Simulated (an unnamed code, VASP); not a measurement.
**MnPt2 in VASP and in the unnamed code**

File INCAR:

```
SYSTEM = MnPt2
PREC = Accurate
ENCUT = 520
EDIFF = 1E-6
ISMEAR = 0
SIGMA = 0.020999999999999998
LREAL = .False.
LASPH = .True.
NELM = 150
ALGO = Normal
ISIF = 2
LWAVE = .False.
LCHARG = .False.
ISPIN = 2
MAGMOM = 0 0 4
LORBIT = 11
LMAXMIX = 4
GGA = PE
NBANDS = 28
```

The input KPOINTS:

```
Automatic mesh
0
Gamma
  11 11 4
  0 0 0
```

POSCAR

```
MnPt2
1.0
    2.8584044518      0.0000000000      0.0000000000
   -1.4292022259      2.4754508696      0.0000000000
    0.0000000000      0.0000000000      6.5325040000
Pt Mn
2 1
Direct
    0.6666666667      0.3333333333      0.3162060000
    0.3333333333      0.6666666667      0.6837940000
    0.0000000000      0.0000000000      0.0000000000
```

Contents of input.yaml:

```yaml
crystal:
  lattice:
    - [2.8584044518, 0.0, 0.0]
    - [-1.4292022259, 2.4754508696, 0.0]
    - [0.0, 0.0, 6.532504]
  atoms:
    - { symbol: Pt, position: [0.6666666667, 0.3333333333, 0.316206] }
    - { symbol: Pt, position: [0.3333333333, 0.6666666667, 0.683794] }
    - { symbol: Mn, position: [0.0, 0.0, 0.0], spin: 4.0 }
hamiltonian:
  xc: pbe
  pseudopotentials: { kind: paw }
magnetization:
  spin_polarized: true
kpoints:
  mp_grid: { grid: [11, 11, 4] }
scf:
  occupations: { method: gaussian, width: 0.021 }
output:
  forces: true
  stress: true
  eigenvalues: true
```

Alike in both runs: task single point; functional PBE; k mesh 11 × 11 × 4; occupations gaussian, width 0.021 eV; collinear spin.

|  | VASP | unnamed code |
| --- | --- | --- |
| version | VASP 6.6.1 | unnamed code |
| potentials or method | VASP PAW PBE potentials, release 64 (Pt, Mn_pv) | unnamed-code PAW |
| plane-wave cutoff (eV) | 520 | 420 |
| valence electrons in the cell | 33 | 51 |

VASP gave:

```
gap on the k mesh at the Fermi level (eV)                     : none
pressure (GPa)                                                : -0.4
traceless stress, the component that is largest in VASP (GPa) : 1.93
rms of the force components (eV/Å)                            : 0.018
net moment per atom (μB)                                      : 1.54
size of the moment on the site where the two differ most (μB) : 3.79
```

What did the unnamed code give for the same quantities?

gap on the k mesh at the Fermi level (eV): none; pressure (GPa): -0.2; traceless stress, the component that is largest in VASP (GPa): 1.86; rms of the force components (eV/Å): 0.014; net moment per atom (μB): 1.54; size of the moment on the site where the two differ most (μB): 3.77.

Site moments also hang on the region over which each program counts them. Atom by atom the forces differ by 0.004 eV/Å (rms over components). A gap of «none» marks a metal or a gap that the smearing closes. VASP's potentials hold 33 valence electrons a cell and the unnamed code's 51, so a difference there can come from the potentials and not from the codes.

Spin-orbit coupling is off throughout.

Time and hardware:

|  | VASP | unnamed code |
| --- | --- | --- |
| wall time | not given | 15 s |
| run on | 1 core | 2 threads |
| processor | AMD EPYC 9R45 (Zen 5) | Arm Neoverse N1 |
| launch command | `mpirun -np 1 vasp_std > vasp.out` | `dft run input.yaml --threads 2 --pin off --max-ram 5632MiB --backend cpu --events-out ev --progress --plain --runs-dir out` |

Each time is that of a single run on a host shared with other jobs, which can slow it. A time includes anything else that the run computed. The unnamed code was a development build. These times show the scale of the cost.
